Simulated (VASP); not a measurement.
Input of a VASP 6.6.1 run:

File POSCAR:

```
CdSe
1.0
    4.4808561943      0.0000000000      0.0000000000
   -2.2404280971      3.8805352950      0.0000000000
    0.0000000000      0.0000000000      7.3045240608
Cd Se
2 2
Direct
    0.3333333333      0.6666666667      0.0045109635
    0.6666666667      0.3333333333      0.5045109635
    0.3333333333      0.6666666667      0.3804890365
    0.6666666667      0.3333333333      0.8804890365
```

INCAR.step1

```
SYSTEM = CdSe
PREC     = Accurate       ! precision mode
ENCUT    = 600            ! plane-wave cutoff, eV
ISMEAR   = 0              ! smearing method
SIGMA    = 0.02           ! smearing width, eV
LREAL    = .FALSE.        ! projectors in reciprocal space
LASPH    = .TRUE.         ! aspherical terms in the spheres
NELM     = 60             ! most SCF steps
GGA      = PE             ! functional
ALGO     = Normal         ! electronic algorithm
EDIFF    = 1E-4           ! SCF threshold, eV
LWAVE    = .TRUE.         ! write WAVECAR
LCHARG   = .FALSE.        ! write CHGCAR
```

The input INCAR.step2:

```
SYSTEM = CdSe
PREC     = Accurate       ! precision mode
ENCUT    = 600            ! plane-wave cutoff, eV
EDIFF    = 1E-6           ! SCF threshold, eV
ISMEAR   = 0              ! smearing method
SIGMA    = 0.02           ! smearing width, eV
LREAL    = .FALSE.        ! projectors in reciprocal space
LASPH    = .TRUE.         ! aspherical terms in the spheres
NELM     = 60             ! most SCF steps
ALGO     = Normal         ! electronic algorithm
ISIF     = 4              ! what is computed and relaxed
LWAVE    = .FALSE.        ! write WAVECAR
LCHARG   = .FALSE.        ! write CHGCAR
METAGGA  = R2SCAN         ! meta-GGA
LMIXTAU  = .TRUE.       
IBRION   = 2              ! ionic algorithm
NSW      = 50             ! ionic steps
EDIFFG   = -0.01          ! ionic threshold
ISTART   = 1
```

File KPOINTS:

```
regular mesh
0
G
  6 6 4
  0 0 0
```

Potentials or basis: VASP PAW PBE potentials, release 64 (Cd, Se).

Run with:

```sh
$ cat potpaw_PBE.64/Cd/POTCAR potpaw_PBE.64/Se/POTCAR > POTCAR
$ cp INCAR.step1 INCAR
$ mpirun -np 1 vasp_std > vasp.out
$ cp INCAR.step2 INCAR
$ mpirun -np 1 vasp_std > vasp.out
```

(1) Estimate the band gap on the k mesh.

Results:

(1) 0.86 eV.

Caveat: the relaxation stopped at its first step, so nothing moved.

The r2SCAN cell relaxation behind this (4 atoms in its input) took 2.3 min of wall time on one MPI rank of Intel Xeon 6975P-C (Granite Rapids). The host was shared with other jobs.
